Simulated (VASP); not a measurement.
# LiNbO3 (R3c) in VASP: notebook, part 2 of 2

VASP 6.6.1. Earlier steps stand in the parts before.

### 4 Single point, PBE (11.77 Å³/atom)

INCAR reads:

```
SYSTEM = LiNbO3
  PREC = Accurate
  ENCUT = 520
  EDIFF = 1E-6
  ISMEAR = 0
  SIGMA = 0.05
  LREAL = .False.
  LASPH = .True.
  NELM = 100
  ALGO = Normal
  ISIF = 2
  LWAVE = .False.
  LCHARG = .False.
  GGA = PE
  NBANDS = 45
```

KPOINTS reads:

```
Automatic mesh
0
Gamma
  6 6 6
  0 0 0
```

POSCAR reads:

```
LiNbO3
1.0
    2.7199721013      1.5703766249      4.5925822273
   -2.7199721013      1.5703766249      4.5925822273
    0.0000000000     -3.1407532497      4.5925822273
Li Nb O
2 2 6
Direct
    0.2815913687      0.2815913687      0.2815913687
    0.7815913687      0.7815913687      0.7815913687
    0.0004900497      0.0004900497      0.0004900497
    0.5004900497      0.5004900497      0.5004900497
    0.1104619503      0.3580262714      0.7211003599
    0.7211003599      0.1104619503      0.3580262714
    0.3580262714      0.7211003599      0.1104619503
    0.2211003599      0.8580262714      0.6104619503
    0.8580262714      0.6104619503      0.2211003599
    0.6104619503      0.2211003599      0.8580262714
```

Potentials or basis: VASP PAW PBE potentials, release 64 (Li_sv, Nb_sv, O).

Run with:

```sh
$ cat potpaw_PBE.64/Li_sv/POTCAR potpaw_PBE.64/Nb_sv/POTCAR potpaw_PBE.64/O/POTCAR > POTCAR
$ mpirun -np 1 vasp_std > vasp.out
```

OUTCAR:

```text
SYSTEM = LiNbO3
   PREC = Accurate
   ENCUT = 520
   EDIFF = 1E-6
   ISMEAR = 0
   LREAL = .False.
   LASPH = .True.
   NELM = 100
   ISIF = 2
   GGA = PE

 ion  position               nearest neighbor table
   1  0.282  0.282  0.282-  10 2.17   8 2.17   9 2.17
   2  0.782  0.782  0.782-   6 2.17   7 2.17   5 2.17
   3  0.000  0.000  0.000-   6 1.95   5 1.95   7 1.95   8 2.20  10 2.20   9 2.20
   4  0.500  0.500  0.500-  10 1.95   9 1.95   8 1.95   7 2.20   6 2.20   5 2.20
   5  0.110  0.358  0.721-   3 1.95   2 2.17   4 2.20
   6  0.721  0.110  0.358-   3 1.95   2 2.17   4 2.20
   7  0.358  0.721  0.110-   3 1.95   2 2.17   4 2.20
   8  0.221  0.858  0.610-   4 1.95   1 2.17   3 2.20
   9  0.858  0.610  0.221-   4 1.95   1 2.17   3 2.20
  10  0.610  0.221  0.858-   4 1.95   1 2.17   3 2.20

  LATTYP: Found a trigonal (rhomboedric) cell.
 ALAT       =     5.5638244482
 COS(alpha) =     0.5220174326

  Lattice vectors:

 A1 = (   2.7199721013,   1.5703766249,   4.5925822273)
 A2 = (  -2.7199721013,   1.5703766249,   4.5925822273)
 A3 = (   0.0000000000,  -3.1407532497,   4.5925822273)

Analysis of symmetry for initial positions (statically):
=====================================================================
 Subroutine PRICEL returns:
 Original cell was already a primitive cell.

 Routine SETGRP: Setting up the symmetry group for a
 trigonal (rhombohedral) supercell.

 Subroutine GETGRP returns: Found  6 space group operations
 (whereof  3 operations were pure point group operations)
 out of a pool of 12 trial point group operations.

The static configuration has the point symmetry C_3 .
 The point group associated with its full space group is C_3v.

Analysis of symmetry for dynamics (positions and initial velocities):
=====================================================================
 Subroutine PRICEL returns:
 Original cell was already a primitive cell.

 Routine SETGRP: Setting up the symmetry group for a
 trigonal (rhombohedral) supercell.

 Subroutine GETGRP returns: Found  6 space group operations
 (whereof  3 operations were pure point group operations)
 out of a pool of 12 trial point group operations.

The dynamic configuration has the point symmetry C_3 .
 The point group associated with its full space group is C_3v.

 Subroutine INISYM returns: Found  6 space group operations
 (whereof  3 operations are pure point group operations),
 and found     1 'primitive' translations

----------------------------------------------------------------------------------------

                                     Primitive cell

  volume of cell :     117.7000

  direct lattice vectors                    reciprocal lattice vectors
     2.719972101  1.570376625  4.592582227     0.183825415  0.106131653  0.072580809
    -2.719972101  1.570376625  4.592582227    -0.183825415  0.106131653  0.072580809
     0.000000000 -3.140753250  4.592582227     0.000000000 -0.212263306  0.072580809

  length of vectors
     5.563824448  5.563824448  5.563824448     0.224329411  0.224329411  0.224329411

  position of ions in fractional coordinates (direct lattice)
     0.281591369  0.281591369  0.281591369
     0.781591369  0.781591369  0.781591369
     0.000490050  0.000490050  0.000490050
     0.500490050  0.500490050  0.500490050
[... 50 lines left out ...]
  0.333333  0.000000  0.000000      6.000000
  0.500000  0.000000  0.000000      3.000000
  0.166667  0.166667  0.000000      6.000000
  0.333333  0.166667  0.000000     12.000000
[... 16 lines left out ...]
  0.500000  0.500000  0.166667      6.000000
 -0.333333  0.500000  0.166667     12.000000
 [... further k-points ...]
   k-points           NKPTS =     32   k-points in BZ     NKDIM =     32   number of bands    NBANDS=     45
   number of dos      NEDOS =    301   number of ions     NIONS =     10
   total plane-waves  NPLWV =  74088
   dimension x,y,z NGX =    42 NGY =   42 NGZ =   42
   dimension x,y,z NGXF=    84 NGYF=   84 NGZF=   84
   ions per type =               2   2   6
   NGX,Y,Z   is equivalent  to a cutoff of  12.55, 12.55, 12.55 a.u.
   NGXF,Y,Z  is equivalent  to a cutoff of  25.10, 25.10, 25.10 a.u.
 SYSTEM =  LiNbO3
   PREC   = accura    normal or accurate (medium, high low for compatibility)
   ISTART =      0    job   : 0-new  1-cont  2-samecut
   ICHARG =      2    charge: 1-file 2-atom 10-const
   ISPIN  =      1    spin polarized calculation?
   LNONCOLLINEAR =      F non collinear calculations
   LSORBIT =      F    spin-orbit coupling
   LASPH  =      T    aspherical Exc in radial PAW
   ENCUT  =  520.0 eV  38.22 Ry    6.18 a.u.  10.35 10.35 10.35*2*pi/ulx,y,z
   NELM   =    100;   NELMIN=  2; NELMDL= -5     # of ELM steps
   EDIFF  = 0.1E-05   stopping-criterion for ELM
   LREAL  =      F    real-space projection
   EDIFFG = 0.1E-04   stopping-criterion for IOM
   NSW    =      0    number of steps for IOM
   IBRION =     -1    ionic relax: 0-MD 1-quasi-New 2-CG
   NFREE  =      0    steps in history (QN), initial steepest desc. (CG)
   ISIF   =      2    stress and relaxation
   ISYM   =      2    0-nonsym 1-usesym 2-fastsym
   POTIM  = 0.5000    time-step for ionic-motion
   TEBEG  =    0.0;   TEEND  =   0.0 temperature during run
   PSTRESS=    0.0 pullay stress
   NELECT =      68.0000    total number of electrons
   NUPDOWN=      -1.0000    fix difference up-down
   EMIN   =  10.00;   EMAX   =-10.00  energy-range for DOS
   EFERMI =   0.00;   METHOD = LEGACY
   ISMEAR =     0;   SIGMA  =   0.05  broadening in eV -4-tet -1-fermi 0-gaus
   EFERMI_NEDOS =   21; number of points for ismear=-14 and -15
   IALGO  =     38    algorithm
   IMIX   =      4    mixing-type and parameters
     AMIX     =   0.40;   BMIX     =  1.00
     AMIX_MAG =   1.60;   BMIX_MAG =  1.00
  volume/ion in A,a.u.               =      11.77        79.43
  Fermi-wavevector in a.u.,A,eV,Ry     =   1.363491  2.576625 25.294700  1.859108
  Thomas-Fermi vector in A             =   2.489889
   LORBIT       =      0    0 simple, 1 ext, 2 COOP (PROOUT), +10 PAW based schemes
   GGA     = PE    functional components
   LHFCALC =     F    Hartree Fock is set to
   AEXX    =    0.0000 exact exchange contribution
   IVDW    =     0    specifies the selected vdW correction
   LEPSILON=     F    determine dielectric tensor
   LRPA    =     F    only Hartree local field effects (RPA)
 non-spin polarized calculation
 Gauss-broadening in eV      SIGMA  =   0.05
  energy-cutoff  :      520.00
  volume of cell :      117.70
 maximum number of plane-waves:      3182
 NGX is ok and might be reduce to    42

 number of electron      68.0000000 magnetization

 Free energy of the ion-electron system (eV)
  ---------------------------------------------------
  ext. energy  EPLUGINS =         0.00000000
  ---------------------------------------------------
  free energy    TOTEN  =       -79.44050532 eV

  energy without entropy =      -79.44050532  energy(sigma->0) =      -79.44050532

 E-fermi :   3.0704     XC(G=0): -10.2987

 val. band max:        2.6964393755   @ k =   0.1667   0.1667   0.1667
 cond. band min:       5.8110626204   @ k =   0.5000   0.3333   0.0000
 fundamental gap:      3.1146232448
 Fermi energy:         3.0703942434

 k-point     1 :       0.0000    0.0000    0.0000
  band No.  band energies     occupation
      1     -51.9444      2.00000
      2     -51.9357      2.00000
      3     -40.2061      2.00000
      4     -40.2046      2.00000
      5     -28.0578      2.00000
      6     -28.0578      2.00000
[... 1141 lines left out ...]
     44      11.1551      0.00000
     45      12.3158      0.00000

 [... further k-points ...]
[... 5 lines left out ...]
  --------------------------------------------------------------------------------------
  -------------------------------------------------------------------------------------
  Total      -13.4817358    -13.4817358     -4.6243857      0.0000000     -0.0000000      0.0000000
  in kB     -183.5185340   -183.5185340    -62.9489032      0.0000000     -0.0000000      0.0000000
  external PRESSURE =    -143.3286571 kB  Pullay stress =       0.0000000 kB

 VOLUME and BASIS-vectors are now :
 -----------------------------------------------------------------------------
  energy-cutoff  :      520.00
  volume of cell :      117.70
      direct lattice vectors                 reciprocal lattice vectors
     2.719972101  1.570376625  4.592582227     0.183825415  0.106131653  0.072580809
    -2.719972101  1.570376625  4.592582227    -0.183825415  0.106131653  0.072580809
     0.000000000 -3.140753250  4.592582227     0.000000000 -0.212263306  0.072580809

 POSITION                                       TOTAL-FORCE (eV/Angst)
 -----------------------------------------------------------------------------------
      0.00000      0.00000      3.87969         0.000000     -0.000000     -0.077714
      0.00000      0.00000     10.76857         0.000000     -0.000000     -0.077714
      0.00000      0.00000      0.00675         0.000000      0.000000      0.694877
      0.00000      0.00000      6.89563         0.000000      0.000000      0.694877
     -0.67337     -1.52910      5.46328         0.757514     -0.701490     -0.205721
      1.66092      0.18139      5.46328         0.228751      1.006772     -0.205721
     -0.98755      1.34770      5.46328        -0.986265     -0.305282     -0.205721
     -1.73242     -0.22268      7.75957         0.986265     -0.305282     -0.205721
      0.67337      1.61166      7.75957        -0.757514     -0.701490     -0.205721
      1.05905     -1.38898      7.75957        -0.228751      1.006772     -0.205721
 -----------------------------------------------------------------------------------
    total drift:                                0.000000      0.000001      0.001169

  FREE ENERGIE OF THE ION-ELECTRON SYSTEM (eV)
  ---------------------------------------------------
  free  energy   TOTEN  =       -79.4405053200 eV

  energy  without entropy=      -79.4405053200  energy(sigma->0) =      -79.44050532
```

Run time: 1.9 min. Hardware: 1 thread of Intel Xeon 6975P-C (Granite Rapids), shared host; peak memory 0.33 GiB.

Results:

```
Free energy            : -79.4405 eV
Largest force          : 1.053 eV/Å
Band gap on the k mesh : 3.11 eV (least direct gap 3.20 eV)
```

Forces in eV/Å, atoms in the order of the input:
```
Li   0.000  0.000 -0.078
Li   0.000  0.000 -0.078
Nb   0.000  0.000  0.695
Nb   0.000  0.000  0.695
O    0.758 -0.701 -0.206
O    0.229  1.007 -0.206
O   -0.986 -0.305 -0.206
O    0.986 -0.305 -0.206
O   -0.758 -0.701 -0.206
O   -0.229  1.007 -0.206
```

Caveat: the cutoff is under 1.25 times the usual one of these potentials, so pressure, stress and relaxed cells hold a basis-set (Pulay) error; forces of over 1 eV/Å act on the atoms, so gaps and moduli don't describe the material at rest. A k mesh can miss the band edges.

### 5 Single point, PBE (11.77 Å³/atom)

Changes to INCAR since step 4:

```diff
@@ -8,3 +8,3 @@
   LASPH = .True.
-  NELM = 100
+  NELM = 80
   ALGO = Normal
```

KPOINTS is that of step 4.

Changes to POSCAR since step 4:

```diff
@@ -2,5 +2,5 @@
 1.0
-    2.7199721013      1.5703766249      4.5925822273
-   -2.7199721013      1.5703766249      4.5925822273
-    0.0000000000     -3.1407532497      4.5925822273
+    2.6061037402      1.5046346960      5.0026767397
+   -2.6061037402      1.5046346960      5.0026767397
+    0.0000000000     -3.0092693919      5.0026767397
 Li Nb O
```

Potentials or basis: VASP PAW PBE potentials, release 64 (Li_sv, Nb_sv, O).

Run with:

```sh
$ cat potpaw_PBE.64/Li_sv/POTCAR potpaw_PBE.64/Nb_sv/POTCAR potpaw_PBE.64/O/POTCAR > POTCAR
$ mpirun -np 1 vasp_std > vasp.out
```

OUTCAR:

```text
SYSTEM = LiNbO3
   PREC = Accurate
   ENCUT = 520
   EDIFF = 1E-6
   ISMEAR = 0
   LREAL = .False.
   LASPH = .True.
   NELM = 80
   ISIF = 2
   GGA = PE

 ion  position               nearest neighbor table
   1  0.282  0.282  0.282-   9 2.11  10 2.11   8 2.11
   2  0.782  0.782  0.782-   5 2.11   6 2.11   7 2.11
   3  0.000  0.000  0.000-   7 1.92   6 1.92   5 1.92  10 2.24   8 2.24   9 2.24
   4  0.500  0.500  0.500-   8 1.92  10 1.92   9 1.92   6 2.24   7 2.24   5 2.24
   5  0.110  0.358  0.721-   3 1.92   2 2.11   4 2.24
   6  0.721  0.110  0.358-   3 1.92   2 2.11   4 2.24
   7  0.358  0.721  0.110-   3 1.92   2 2.11   4 2.24
   8  0.221  0.858  0.610-   4 1.92   1 2.11   3 2.24
   9  0.858  0.610  0.221-   4 1.92   1 2.11   3 2.24
  10  0.610  0.221  0.858-   4 1.92   1 2.11   3 2.24

  LATTYP: Found a trigonal (rhomboedric) cell.
 ALAT       =     5.8380199413
 COS(alpha) =     0.6014505203

  Lattice vectors:

 A1 = (   2.6061037402,   1.5046346960,   5.0026767397)
 A2 = (  -2.6061037402,   1.5046346960,   5.0026767397)
[... 198 lines left out ...]
 cond. band min:       5.9201205580   @ k =   0.1667   0.1667   0.0000
 fundamental gap:      3.1857635419
 Fermi energy:         3.0729728104

 k-point     1 :       0.0000    0.0000    0.0000
  band No.  band energies     occupation
      1     -51.8790      2.00000
      2     -51.8708      2.00000
      3     -40.1522      2.00000
      4     -40.1507      2.00000
      5     -28.0380      2.00000
      6     -28.0380      2.00000
[... 1141 lines left out ...]
     44      11.1593      0.00000
     45      12.5839      0.00000

 [... further k-points ...]
[... 5 lines left out ...]
  --------------------------------------------------------------------------------------
  -------------------------------------------------------------------------------------
  Total       -6.9928427     -6.9928427    -12.8656530     -0.0000000     -0.0000000      0.0000000
  in kB      -95.1892440    -95.1892440   -175.1321802     -0.0000000     -0.0000000      0.0000000
  external PRESSURE =    -121.8368894 kB  Pullay stress =       0.0000000 kB

 VOLUME and BASIS-vectors are now :
 -----------------------------------------------------------------------------
  energy-cutoff  :      520.00
  volume of cell :      117.70
      direct lattice vectors                 reciprocal lattice vectors
     2.606103740  1.504634696  5.002676740     0.191857290  0.110768858  0.066630996
    -2.606103740  1.504634696  5.002676740    -0.191857290  0.110768858  0.066630996
     0.000000000 -3.009269392  5.002676740     0.000000000 -0.221537716  0.066630996

 POSITION                                       TOTAL-FORCE (eV/Angst)
 -----------------------------------------------------------------------------------
      0.00000      0.00000      4.22613        -0.000000      0.000000      0.033725
      0.00000      0.00000     11.73015        -0.000000      0.000000      0.033725
      0.00000      0.00000      0.00735        -0.000000      0.000000      0.872735
      0.00000      0.00000      7.51137        -0.000000      0.000000      0.872735
     -0.64518     -1.46508      5.95113         0.401336     -0.632614     -0.302153
      1.59139      0.17380      5.95113         0.347192      0.663874     -0.302153
     -0.94621      1.29128      5.95113        -0.748528     -0.031260     -0.302153
     -1.65990     -0.21335      8.45247         0.748528     -0.031260     -0.302153
      0.64518      1.54419      8.45247        -0.401336     -0.632614     -0.302153
      1.01472     -1.33083      8.45247        -0.347192      0.663874     -0.302153
 -----------------------------------------------------------------------------------
    total drift:                               -0.000000     -0.000000      0.001917

  FREE ENERGIE OF THE ION-ELECTRON SYSTEM (eV)
  ---------------------------------------------------
  free  energy   TOTEN  =       -79.5709139565 eV

  energy  without entropy=      -79.5709139565  energy(sigma->0) =      -79.57091396
```

OSZICAR:

```text
N       E                     dE             d eps       ncg     rms          rms(c)
DAV:   1     0.711653607692E+03    0.71165E+03   -0.36439E+04  2880   0.157E+03
DAV:   2    -0.323894334182E+02   -0.74404E+03   -0.71925E+03  3850   0.532E+02
DAV:   3    -0.928218545149E+02   -0.60432E+02   -0.59933E+02  4136   0.140E+02
DAV:   4    -0.981177644361E+02   -0.52959E+01   -0.52806E+01  5280   0.390E+01
DAV:   5    -0.984047188128E+02   -0.28695E+00   -0.28685E+00  4337   0.598E+00    0.263E+01
DAV:   6    -0.799950943791E+02    0.18410E+02   -0.84198E+01  4048   0.530E+01    0.105E+01
DAV:   7    -0.796201515003E+02    0.37494E+00   -0.10474E+01  4528   0.185E+01    0.514E+00
DAV:   8    -0.795876606622E+02    0.32491E-01   -0.11447E+00  4672   0.757E+00    0.243E+00
DAV:   9    -0.795656195403E+02    0.22041E-01   -0.24878E-01  4019   0.358E+00    0.104E+00
DAV:  10    -0.795721970900E+02   -0.65775E-02   -0.56414E-02  4080   0.174E+00    0.302E-01
DAV:  11    -0.795707364424E+02    0.14606E-02   -0.64072E-03  4225   0.612E-01    0.542E-02
DAV:  12    -0.795709476606E+02   -0.21122E-03   -0.67665E-04  3976   0.168E-01    0.473E-02
DAV:  13    -0.795709144663E+02    0.33194E-04   -0.23146E-04  4979   0.111E-01    0.238E-02
DAV:  14    -0.795709149369E+02   -0.47066E-06   -0.26021E-05  4256   0.442E-02    0.620E-03
DAV:  15    -0.795709139565E+02    0.98046E-06   -0.31190E-06  2927   0.136E-02
   1 F= -.79570914E+02 E0= -.79570914E+02  d E =-.329378E-23
```

stdout:

```text
POSCAR found type information on POSCAR LiNbO
 POSCAR found :  3 types and      10 ions
 scaLAPACK will be used
 LDA part: xc-table for (Slater+PW92), standard interpolation
 POSCAR, INCAR and KPOINTS ok, starting setup
 FFT: planning ... GRIDC
 FFT: planning ... GRID_SOFT
 FFT: planning ... GRID
 WAVECAR not read
 entering main loop
```

Wall time 2.4 min (1 thread of Intel Xeon 6975P-C (Granite Rapids), shared host); peak memory 0.38 GiB.

Results:

| Item | Value |
| --- | --- |
| Free energy | -79.5709 eV |
| Largest force | 0.873 eV/Å |
| Band gap on the k mesh | 3.19 eV (least direct gap 3.20 eV) |

Forces in eV/Å, atoms in the order of the input:
```
Li   0.000  0.000  0.034
Li   0.000  0.000  0.034
Nb   0.000  0.000  0.873
Nb   0.000  0.000  0.873
O    0.401 -0.633 -0.302
O    0.347  0.664 -0.302
O   -0.749 -0.031 -0.302
O    0.749 -0.031 -0.302
O   -0.401 -0.633 -0.302
O   -0.347  0.664 -0.302
```

Levels at points of the mesh, in eV from the valence-band top:
```csv
k point,band 30,band 31,band 32,band 33,band 34,band 35,band 36,band 37,band 38,band 39
"(0.00, 0.00, 0.00)",-0.67,-0.67,-0.62,0.00,0.00,3.20,3.20,3.80,4.55,4.55
"(0.50, 0.00, 0.00)",-0.57,-0.40,-0.40,-0.25,-0.25,3.43,3.43,4.17,4.17,4.34
"(0.50, 0.50, 0.00)",-1.09,-0.74,-0.69,-0.51,-0.19,3.29,3.68,3.99,4.15,4.60
"(0.50, 0.50, 0.50)",-0.68,-0.27,-0.27,-0.27,-0.27,4.20,4.20,4.24,4.24,4.24
```

Caveat: the cutoff is under 1.25 times the usual one of these potentials, so pressure, stress and relaxed cells hold a basis-set (Pulay) error. As with any semilocal functional, this PBE gap is likely too small.

### 6 The runs side by side

| cell | gap on the mesh (eV) | largest force (eV/Å) |
| --- | --- | --- |
| a = 5.801 Å, angles 53.7°, 10 atoms | 3.20 | 0.83 |
| a = 5.694 Å, angles 55.8°, 10 atoms | 3.21 | 0.92 |
| a = 5.564 Å, angles 58.5°, 10 atoms | 3.11 | 1.05 |
| a = 5.838 Å, angles 53.0°, 10 atoms | 3.19 | 0.87 |

Alike in all rows: task single point; level PBE; potentials or basis VASP PAW PBE potentials, release 64 (Li_sv, Nb_sv, O); no spin polarisation; k mesh 6 × 6 × 6; cutoff (eV) 520; smearing gaussian 0.05 eV.

Caveats: the cutoff is under 1.25 times the usual one of these potentials, so pressure, stress and relaxed cells hold a basis-set (Pulay) error; forces of over 1 eV/Å act on the atoms, so gaps and moduli don't describe the material at rest (at least some runs).

Absolute energies hang on the potentials; compare differences alone.
